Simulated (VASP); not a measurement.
MnAs:

```xyz
4
Lattice="3.7100 0.0000 0.0000 -1.8550 3.2130 0.0000 0.0000 0.0000 5.6910" Properties=species:S:1:pos:R:3 pbc="T T T"
Mn    0.0000    0.0000    0.0000
Mn    0.0000    0.0000    2.8455
As    0.0000    2.1420    1.4227
As    1.8550    1.0710    4.2683
```

Base run:

| Quantity | Value |
| --- | --- |
| Program | VASP 6.6.1 |
| Functional | r2SCAN |
| Potentials or basis | VASP PAW PBE potentials, release 64 (Mn_pv, As) |
| Cutoff | 520 eV |
| k mesh | 10 × 10 × 6 |
| Occupations | fermi-dirac, width 0.05 eV |
| Spin | no spin polarisation |

Its results: band gap on the k mesh zero (bands 18 and 19 overlap by 0.17 eV); pressure -21.8 GPa.

Task: The run is repeated on the same cell with these changes: functional from r2SCAN to PBE. What comes out?

Result: Band gap on the k mesh zero (bands 18 and 19 overlap by 0.28 eV); pressure -19.2 GPa.

Caveats: the cell stands under tension; the run has no spin polarisation; the PAW data sets were made with another functional, which shifts forces and pressure a little (at least some runs).

Wall-clock times with 4 atoms in the input: PBE single point, 43 s; r2SCAN single point, 3.6 min. They ran on one MPI rank of AMD EPYC 9R45 (Zen 5). Launch command: `mpirun -np 1 vasp_std > vasp.out`. This isn't a like-for-like benchmark. The hosts were shared with other jobs, which can slow a run.
